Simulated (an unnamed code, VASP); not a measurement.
# Two plane-wave programs on GaS2

```
Ga S
1.0
     3.28003    0.00000    0.00000
    -1.64002    2.84059    0.00000
     0.00000    0.00000    5.99693
Ga S
1 2
Cartesian
  0.0000 0.0000 0.0000
  0.0000 1.8937 1.4992
  1.6400 0.9469 4.4977
```

Change from the starting cell: species swapped into the VSe2 type (P-3m1, No. 164).

Alike in both runs: task relaxation of cell and atoms; functional PBE; k mesh 6 × 6 × 4; occupations gaussian, width 0.1 eV; no spin polarisation.

|  | VASP | unnamed code |
| --- | --- | --- |
| version | VASP 6.6.1 | unnamed code |
| potentials or method | VASP PAW PBE potentials, release 64 (Ga_d, S), cutoff 600 eV | scalar-relativistic, plane waves, PAW |
| valence electrons in the cell | 25 | 25 |

|  | VASP | unnamed code | unnamed code less VASP |
| --- | --- | --- | --- |
| gap on the k mesh at the Fermi level, each at its own relaxed structure (eV) | none | none | - |
| relaxed volume (Å³/atom) | 22.69 | 22.03 | -0.665 |
| relaxed cell length with the largest relative difference (Å) | 6.977 | 6.781 | -0.1958 |

A gap of «none» marks a metal or a gap that the smearing closes.

The k mesh is coarse, so the values compare programs but aren't converged. Noted on VASP's run: the volume moved by over 15 %.

Run times:

|  | VASP | unnamed code |
| --- | --- | --- |
| wall time | not given | 8.8 s |
| run on | 1 core | 1 thread |
| processor | Intel Xeon 6975P-C (Granite Rapids) | Intel Xeon Platinum 8488C (Sapphire Rapids) |
| launch command | `mpirun -np 1 vasp_std > vasp.out` | `dft run input.yaml --threads 1 --pin off --max-ram 2560MiB --backend cpu --events-out ev --progress --plain --runs-dir out` |

Each time is that of a single run on a host shared with other jobs, which can slow it. The unnamed code's time covers its whole relaxation, of 7 steps. The unnamed code was a development build.
